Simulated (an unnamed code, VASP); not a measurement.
ScAlH6 in VASP and in the unnamed code

```xyz
8
Lattice="2.2395 1.2930 4.3047 -2.2395 1.2930 4.3047 0.0000 -2.5860 4.3047" Properties=species:S:1:pos:R:3 pbc="T T T"
Sc    0.0000    0.0000    6.4570
Al    0.0000    0.0000    0.0000
H    -0.7260    1.4022    7.6077
H     1.5774   -0.0723    7.6077
H     0.8513    1.3299    5.3063
H    -1.5774    0.0723    5.3063
H     0.7260   -1.4022    5.3063
H    -0.8513   -1.3299    7.6077
```

Alike in both runs: task single point; functional r2SCAN; dispersion rVV10; k mesh 8 × 8 × 8; occupations fermi-dirac, width 0.03 eV; no spin polarisation.

|  | VASP | unnamed code |
| --- | --- | --- |
| version | VASP 6.6.1 | unnamed code |
| potentials or method | VASP PAW PBE potentials, release 64 (Sc_sv, Al, H) | plane waves, PAW |
| plane-wave cutoff (eV) | 520 | 500 |
| valence electrons in the cell | 20 | 20 |

VASP gave:

- gap on the k mesh at the Fermi level (eV): 1.98
- pressure (GPa): -0.1
- rms of the force components (eV/Å): 0.010

Task: What did the unnamed code give for the same quantities?

Result: gap on the k mesh at the Fermi level (eV): 1.96; pressure (GPa): 0.0; rms of the force components (eV/Å): 0.001.

VASP's potentials were made for PBE, not for r2SCAN. Atom by atom the forces differ by 0.011 eV/Å (rms over components).

How long it took:

|  | VASP | unnamed code |
| --- | --- | --- |
| wall time | not given | 9.8 s |
| run on | 1 core | 4 threads |
| processor | AMD EPYC 9755 | Arm Neoverse V1 |
| launch command | `mpirun -np 1 vasp_std > vasp.out` | `dft run input.yaml --threads 4 --pin off --max-ram 4608MiB --backend cpu --events-out ev --progress --plain --runs-dir out` |

Each run was timed once on a host shared with other jobs, which can slow it. A time includes anything else that the run computed. The unnamed code was a development build.
